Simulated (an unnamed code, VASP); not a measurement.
## Co in VASP and in the unnamed code

```xyz
2
Lattice="2.4274 0.0000 0.0000 -1.2137 2.1022 0.0000 0.0000 0.0000 3.9230" Properties=species:S:1:pos:R:3 pbc="T T T"
Co    0.0000    1.4014    0.9808
Co    1.2137    0.7007    2.9423
```

Alike in both runs: task single point; functional LDA; k mesh 7 × 7 × 4; occupations fermi-dirac, width 0.05 eV; collinear spin.

|  | VASP | unnamed code |
| --- | --- | --- |
| version | VASP 6.6.1 | unnamed code |
| potentials or method | VASP PAW LDA potentials, release 64 (Co_sv), cutoff 600 eV | plane waves (420 eV) with PAW, scalar-relativistic |
| valence electrons in the cell | 34 | 34 |

|  | VASP | unnamed code | unnamed code less VASP |
| --- | --- | --- | --- |
| pressure (GPa) | -4.8 | -0.5 | +4.33 |
| traceless stress, the component that is largest in VASP (GPa) | -0.97 | -0.42 | +0.558 |
| net moment per atom (μB) | 1.45 | 1.47 | +0.022 |
| size of the moment on the site where the two differ most (μB) | 1.49 | 1.52 | +0.036 |

LDA's correlation is that of Perdew and Zunger in VASP and of Perdew and Wang (1992) in the unnamed code. Site moments also hang on the region over which each program counts them. One of these differences is far larger than is usual between the two programs; its cause wasn't traced.

The k mesh is coarse, so the values compare programs but aren't converged.

Time and hardware:

- unnamed code: 1.2 s of wall time on 2 threads of an Arm Neoverse V1, started by `dft run input.yaml --threads 2 --pin off --max-ram 5120MiB --backend cpu --events-out ev --progress --plain --runs-dir out`.

Each time is that of a single run on a shared host, so it is rough. A run may also have computed things that aren't shown. The unnamed code was a development build. These times show the scale of the cost.
